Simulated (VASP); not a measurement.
# Be (P6/mmm) in VASP: further runs

The runs below take Be through relaxation of cell and atoms, with PBEsol.

Program: VASP 6.6.1. These are calculated values, not measurements. Logs are shortened: lines on timing, memory, paths and dates and some standing lists are left out, and cuts for length are marked.

**1. The cell of the first run**

The structure is hexagonal, space group P6/mmm (No. 191). The conventional cell has a = 1.676 Å, b = 1.676 Å, c = 1.576 Å, α = 90.00°, β = 90.00°, γ = 120.00°. Be (site symmetry 6/mmm) has 8 Be at 1.58 to 1.68 Å within 2.1 Å.

This isn't the form of Be at room conditions, which is hcp.

**2. Relaxation of cell and atoms, PBEsol, target pressure 290 GPa, at which the enthalpy is minimised**

Contents of INCAR:

```
SYSTEM = Be
ALGO = Normal
EDIFF = 1E-7
EDIFFG = -0.005
ENCUT = 600
GGA = PS
IBRION = 2
ISIF = 3
ISMEAR = -1
LASPH = .True.
LCHARG = .False.
LREAL = .False.
LWAVE = .False.
NELM = 60
NSW = 60
PREC = Accurate
PSTRESS = 2900.0
SIGMA = 0.05
```

Contents of KPOINTS:

```
k-points
0
Gamma
  26 26 24
  0 0 0
```

Contents of POSCAR:

```
Be
1.0
    1.6763025644      0.0000000000      0.0000000000
   -0.8381512822      1.4517206052      0.0000000000
    0.0000000000      0.0000000000      1.5757244105
Be
1
Direct
    0.0000000000      0.0000000000      0.0000000000
```

Potentials or basis: VASP PAW PBE potentials, release 64 (Be).

Run with:

```console
cat potpaw_PBE.64/Be/POTCAR > POTCAR
mpirun -np 1 vasp_std > vasp.out
```

OUTCAR:

```text
SYSTEM = Be
   EDIFF = 1E-7
   EDIFFG = -0.005
   ENCUT = 600
   GGA = PS
   IBRION = 2
   ISIF = 3
   ISMEAR = -1
   LASPH = .True.
   LREAL = .False.
   NELM = 60
   NSW = 60
   PREC = Accurate
   PSTRESS = 2900.0

 ion  position               nearest neighbor table
   1  0.000  0.000  0.000-

  LATTYP: Found a hexagonal cell.
 ALAT       =     1.6763025644
 C/A-ratio  =     0.9400000000

  Lattice vectors:

 A1 = (   1.6763025644,   0.0000000000,   0.0000000000)
 A2 = (  -0.8381512822,   1.4517206052,   0.0000000000)
 A3 = (   0.0000000000,   0.0000000000,   1.5757244105)

Analysis of symmetry for initial positions (statically):
=====================================================================
 Subroutine PRICEL returns:
 Original cell was already a primitive cell.

 Routine SETGRP: Setting up the symmetry group for a
 hexagonal supercell.

 Subroutine GETGRP returns: Found 24 space group operations
 (whereof 24 operations were pure point group operations)
 out of a pool of 24 trial point group operations.

The static configuration has the point symmetry D_6h.

Analysis of symmetry for dynamics (positions and initial velocities):
=====================================================================
 Subroutine PRICEL returns:
 Original cell was already a primitive cell.

 Routine SETGRP: Setting up the symmetry group for a
 hexagonal supercell.

 Subroutine GETGRP returns: Found 24 space group operations
 (whereof 24 operations were pure point group operations)
 out of a pool of 24 trial point group operations.

The dynamic configuration has the point symmetry D_6h.

 Subroutine INISYM returns: Found 24 space group operations
 (whereof 24 operations are pure point group operations),
 and found     1 'primitive' translations

----------------------------------------------------------------------------------------

                                     Primitive cell

  volume of cell :       3.8346

  direct lattice vectors                    reciprocal lattice vectors
     1.676302564  0.000000000  0.000000000     0.596551017  0.344418890  0.000000000
    -0.838151282  1.451720605  0.000000000     0.000000000  0.688837781  0.000000000
     0.000000000  0.000000000  1.575724410     0.000000000  0.000000000  0.634628742

  length of vectors
     1.676302564  1.676302564  1.575724410     0.688837781  0.688837781  0.634628742

[... 79 lines left out ...]
   LREAL  =      F    real-space projection
   EDIFFG = -.5E-02   stopping-criterion for IOM
   NSW    =     60    number of steps for IOM
   IBRION =      2    ionic relax: 0-MD 1-quasi-New 2-CG
   NFREE  =      1    steps in history (QN), initial steepest desc. (CG)
   ISIF   =      3    stress and relaxation
   ISYM   =      2    0-nonsym 1-usesym 2-fastsym
   POTIM  = 0.5000    time-step for ionic-motion
   TEBEG  =    0.0;   TEEND  =   0.0 temperature during run
   PSTRESS= 2900.0 pullay stress
   NELECT =       2.0000    total number of electrons
   NUPDOWN=      -1.0000    fix difference up-down
   EMIN   =  10.00;   EMAX   =-10.00  energy-range for DOS
   EFERMI =   0.00;   METHOD = LEGACY
   ISMEAR =    -1;   SIGMA  =   0.05  broadening in eV -4-tet -1-fermi 0-gaus
   EFERMI_NEDOS =   21; number of points for ismear=-14 and -15
   IALGO  =     38    algorithm
   IMIX   =      4    mixing-type and parameters
     AMIX     =   0.40;   BMIX     =  1.00
     AMIX_MAG =   1.60;   BMIX_MAG =  1.00
  volume/ion in A,a.u.               =       3.83        25.88
  Fermi-wavevector in a.u.,A,eV,Ry     =   1.317790  2.490262 23.627481  1.736571
  Thomas-Fermi vector in A             =   2.447806
   LORBIT       =      0    0 simple, 1 ext, 2 COOP (PROOUT), +10 PAW based schemes
   GGA     = PS    functional components
   LHFCALC =     F    Hartree Fock is set to
   AEXX    =    0.0000 exact exchange contribution
   IVDW    =     0    specifies the selected vdW correction
   LEPSILON=     F    determine dielectric tensor
   LRPA    =     F    only Hartree local field effects (RPA)
 conjugate gradient relaxation of ions
 non-spin polarized calculation
  energy-cutoff  :      600.00
  volume of cell :        3.83
 maximum number of plane-waves:       139
 NGX is ok and might be reduce to    14

--------------------------------------- Ionic step        1  -------------------------------------------

 number of electron       2.0000000 magnetization

 Free energy of the ion-electron system (eV)
  ---------------------------------------------------
  ext. energy  EPLUGINS =         0.00000000
  ---------------------------------------------------
  free energy    TOTEN  =        -0.52021121 eV

  energy without entropy =       -0.51888394  energy(sigma->0) =       -0.51954757

------------------------ aborting loop because EDIFF is reached ----------------------------------------

  FORCE on cell =-STRESS in cart. coord.  units (eV):
  Direction    XX          YY          ZZ          XY          YZ          ZX
  --------------------------------------------------------------------------------------
  -------------------------------------------------------------------------------------
  Total        7.7921833      7.7921833      7.2751386      0.0000000      0.0000000      0.0000000
  in kB     3255.7723209   3255.7723209   3039.7379059      0.0000000      0.0000000      0.0000000
  external PRESSURE =     283.7608492 kB  Pullay stress =    2900.0000000 kB
[... 283 lines left out ...]
--------------------------------------- Ionic step        9  -------------------------------------------

 number of electron       2.0000000 magnetization

 Free energy of the ion-electron system (eV)
  ---------------------------------------------------
  ext. energy  EPLUGINS =         0.00000000
  ---------------------------------------------------
  free energy    TOTEN  =        -0.75842552 eV

  energy without entropy =       -0.75724135  energy(sigma->0) =       -0.75783343

 E-fermi :  16.1616     XC(G=0): -13.1317

 val. band max:       16.1590326097   @ k =   0.2692  -0.0000   0.5000
 cond. band min:      16.1664477102   @ k =   0.1923   0.0769   0.5000
 fundamental gap:      0.0074151004
 Fermi energy:        16.1616054212

 k-point     1 :       0.0000    0.0000    0.0000
  band No.  band energies     occupation
      1      -0.6598      2.00000
      2      41.4093      0.00000
      3      45.9272      0.00000
      4      45.9272      0.00000
      5      50.0379      0.00000
[... 177 lines left out ...]
 k-point    24 :       0.3846    0.0385    0.0000
  band No.  band energies     occupation
      1       4.5001      2.00000
      2      20.1126      0.00000
      3      34.4365      0.00000
      4      47.8789      0.00000
      5      50.1947      0.00000

 [... further k-points ...]
[... 5 lines left out ...]
  --------------------------------------------------------------------------------------
  -------------------------------------------------------------------------------------
  Total        7.1665426      7.1665426      7.1668946      0.0000000     -0.0000000     -0.0000000
  in kB     2899.9716774   2899.9716774   2900.1141214      0.0000000     -0.0000000     -0.0000000
  external PRESSURE =       0.0191588 kB  Pullay stress =    2900.0000000 kB
[... 20 lines left out ...]
  energy  without entropy=       -0.7572413457  energy(sigma->0) =       -0.75783343

  enthalpy is  TOTEN    =         6.4081870699 eV   P V=        7.1666125929

 reached required accuracy - stopping structural energy minimisation
```

OSZICAR:

```text
N       E                     dE             d eps       ncg     rms          rms(c)
DAV:   1     0.256052410034E+01    0.25605E+01   -0.15647E+03 10450   0.400E+02
DAV:   2    -0.615279815048E+00   -0.31758E+01   -0.28109E+01 11775   0.563E+01
[... 46 lines left out ...]
DAV:   1    -0.755563618398E+00   -0.15786E-02   -0.92943E-07 11240   0.115E-02    0.576E-04
DAV:   2    -0.755563573127E+00    0.45271E-07   -0.12757E-09  5505   0.451E-04
   8 F= 0.64081888E+01 E0= 0.64087812E+01  d E =-.249793E-05
       N       E                     dE             d eps       ncg     rms          rms(c)
DAV:   1    -0.758425610376E+00   -0.28620E-02   -0.29656E-06 11450   0.211E-02    0.104E-03
DAV:   2    -0.758425523036E+00    0.87340E-07   -0.42012E-09  7740   0.794E-04
   9 F= 0.64081871E+01 E0= 0.64087792E+01  d E =-.419073E-05
```

CONTCAR:

```text
Be
   1.00000000000000
     1.6990465914795818   -0.0000000000000000   -0.0000000000000000
    -0.8495232957397909    1.4714175104359806    0.0000000000000000
    -0.0000000000000000    0.0000000000000000    1.5837451740785646
  Be
     1
Direct
     0.0000000000000000    0.0000000000000000    0.0000000000000000

  0.00000000E+00  0.00000000E+00  0.00000000E+00
```

Wall time 14 s (1 thread of Intel Xeon 6975P-C (Granite Rapids), shared host); peak memory 0.12 GiB.

Results:

```yaml
Free_energy: -0.7584 eV
Relaxed_volume: 3.96 Å³/atom
Relaxed_cell: a = 1.699 Å, b = 1.699 Å, c = 1.584 Å, α = 90.00°, β = 90.00°, γ = 120.00°
Space_group_after_relaxing_to_0.1_Å: P6/mmm (No. 191)
Energy_change_on_relaxing_the_run_minimises_the_enthalpy: -238.2 meV/atom
Ionic_steps: 9
Pressure_after_relaxing: 290.0 GPa
Band_gap_on_the_k_mesh: zero (bands 1 and 2 overlap by 8.74 eV)
```

The path:
```csv
step,energy change (eV),largest force (eV/Å),pressure (GPa),volume (Å³)
1,0.0000,0.0000,318.38,3.83
2,-0.6673,0.0000,239.52,4.22
3,-0.2444,0.0000,289.31,3.96
4,-0.2393,0.0000,289.93,3.96
5,-0.2347,0.0000,290.47,3.96
6,-0.2334,0.0000,290.55,3.96
7,-0.2338,0.0000,290.53,3.96
8,-0.2354,0.0000,290.34,3.96
9,-0.2382,0.0000,290.00,3.96
```

Final structure:
```xyz
1
Lattice="1.6990 0.0000 0.0000 -0.8495 1.4714 0.0000 0.0000 0.0000 1.5837" Properties=species:S:1:pos:R:3 pbc="T T T"
Be    0.0000    0.0000    0.0000
```

Caveat: the cell is relaxed towards a set pressure, so the run minimises the enthalpy, not the energy; the PAW data sets were made with another functional, which shifts forces and pressure a little.

**3. Relaxation of cell and atoms, PBEsol, target pressure 290 GPa, at which the enthalpy is minimised**

This run uses another cell than the first one, of 3.94 Å³/atom.

Contents of INCAR:

```
PREC = Accurate ; ENCUT = 600
EDIFF = 1E-7 ; ISMEAR = -1
SIGMA = 0.05 ; LREAL = F
LASPH = T ; NELM = 80
ALGO = Normal ; ISIF = 3
LWAVE = F ; LCHARG = F
GGA = PS ; IBRION = 2
NSW = 32 ; EDIFFG = -0.005
PSTRESS = 2900.0
```

Contents of KPOINTS:

```
Automatic mesh
0
Gamma
  26 26 24
```

Contents of POSCAR:

```
Be
1.0
    1.6970040088      0.0000000000      0.0000000000
   -0.8485020044      1.4696485820      0.0000000000
    0.0000000000      0.0000000000      1.5815088875
Be
1
Direct
    0.0000000000      0.0000000000      0.0000000000
```

Potentials or basis: VASP PAW PBE potentials, release 64 (Be).

Run with:

```console
cat potpaw_PBE.64/Be/POTCAR > POTCAR
mpirun -np 1 vasp_std > vasp.out
```

OUTCAR:

```text
PREC = Accurate
   ENCUT = 600
   EDIFF = 1E-7
   ISMEAR = -1
   LREAL = F
   LASPH = T
   NELM = 80
   ISIF = 3
   GGA = PS
   IBRION = 2
   NSW = 32
   EDIFFG = -0.005
   PSTRESS = 2900.0

 ion  position               nearest neighbor table
   1  0.000  0.000  0.000-

  LATTYP: Found a hexagonal cell.
 ALAT       =     1.6970040088
 C/A-ratio  =     0.9319417511

  Lattice vectors:

 A1 = (   1.6970040088,   0.0000000000,   0.0000000000)
 A2 = (  -0.8485020044,   1.4696485820,   0.0000000000)
 A3 = (   0.0000000000,   0.0000000000,   1.5815088875)

[... 356 lines left out ...]
--------------------------------------- Ionic step        6  -------------------------------------------

 number of electron       2.0000000 magnetization

 Free energy of the ion-electron system (eV)
  ---------------------------------------------------
  ext. energy  EPLUGINS =         0.00000000
  ---------------------------------------------------
  free energy    TOTEN  =        -0.75879934 eV

  energy without entropy =       -0.75761513  energy(sigma->0) =       -0.75820723

 E-fermi :  16.1605     XC(G=0): -13.1315

 val. band max:       16.1579044673   @ k =   0.2692   0.0000   0.5000
 cond. band min:      16.1652838815   @ k =   0.1923   0.0769   0.5000
 fundamental gap:      0.0073794142
 Fermi energy:        16.1605013543

 k-point     1 :       0.0000    0.0000    0.0000
  band No.  band energies     occupation
      1      -0.6604      2.00000
      2      41.4071      0.00000
      3      45.9256      0.00000
      4      45.9256      0.00000
      5      50.0358      0.00000
[... 177 lines left out ...]
 k-point    24 :       0.3846    0.0385    0.0000
  band No.  band energies     occupation
      1       4.4997      2.00000
      2      20.1116      0.00000
      3      34.4352      0.00000
      4      47.8772      0.00000
      5      50.1921      0.00000

 [... further k-points ...]
[... 5 lines left out ...]
  --------------------------------------------------------------------------------------
  -------------------------------------------------------------------------------------
  Total        7.1656228      7.1656228      7.1660447      0.0000000     -0.0000000      0.0000000
  in kB     2899.4569245   2899.4569248   2899.6276699      0.0000000     -0.0000000      0.0000000
  external PRESSURE =      -0.4861603 kB  Pullay stress =    2900.0000000 kB
[... 20 lines left out ...]
  energy  without entropy=       -0.7576151295  energy(sigma->0) =       -0.75820723

  enthalpy is  TOTEN    =         6.4081655599 eV   P V=        7.1669648975

 reached required accuracy - stopping structural energy minimisation
```

It took 10 s on 1 thread of Intel Xeon 6975P-C (Granite Rapids), shared host; peak memory 0.12 GiB.

What came out:

* Free energy: -0.7588 eV
* Relaxed volume: 3.96 Å³/atom
* Relaxed cell: a = 1.699 Å, b = 1.699 Å, c = 1.584 Å, α = 90.00°, β = 90.00°, γ = 120.00°
* Space group after relaxing (to 0.1 Å): P6/mmm (No. 191)
* Energy change on relaxing (the run minimises the enthalpy): -27.8 meV/atom
* Ionic steps: 6
* Pressure after relaxing: 290.0 GPa
* Band gap on the k mesh: zero (bands 1 and 2 overlap by 8.74 eV)

Step by step:
```
step  energy change (eV)  largest force (eV/Å)  pressure (GPa)  volume (Å³)
   1              0.0000                0.0000          293.07         3.94
   2             -0.0781                0.0000          284.15         3.99
   3             -0.0266                0.0000          290.04         3.96
   4             -0.0271                0.0000          289.98         3.96
   5             -0.0284                0.0000          289.93         3.96
   6             -0.0278                0.0000          289.95         3.96
```

Final structure:
```yaml
crystal:
  lattice:
    - [1.69907, 0.00000, 0.00000]
    - [-0.84953, 1.47144, 0.00000]
    - [0.00000, 0.00000, 1.58378]
  atoms:
    - { symbol: Be, position: [0.00000, 0.00000, 0.00000] }
```

Levels at points of the mesh, in eV from the Fermi level:
```tsv
k point	band 1	band 2	band 3	band 4
(0.00, 0.00, 0.00)	-16.82	25.25	29.77	29.77
(0.50, 0.00, 0.00)	-10.67	1.82	18.21	31.06
(0.00, 0.00, 0.50)	-12.20	0.05	37.38	37.38
(0.50, 0.00, 0.50)	0.44	1.48	9.08	19.61
```

Caveat: the cell is relaxed towards a set pressure, so the run minimises the enthalpy, not the energy; the PAW data sets were made with another functional, which shifts forces and pressure a little.
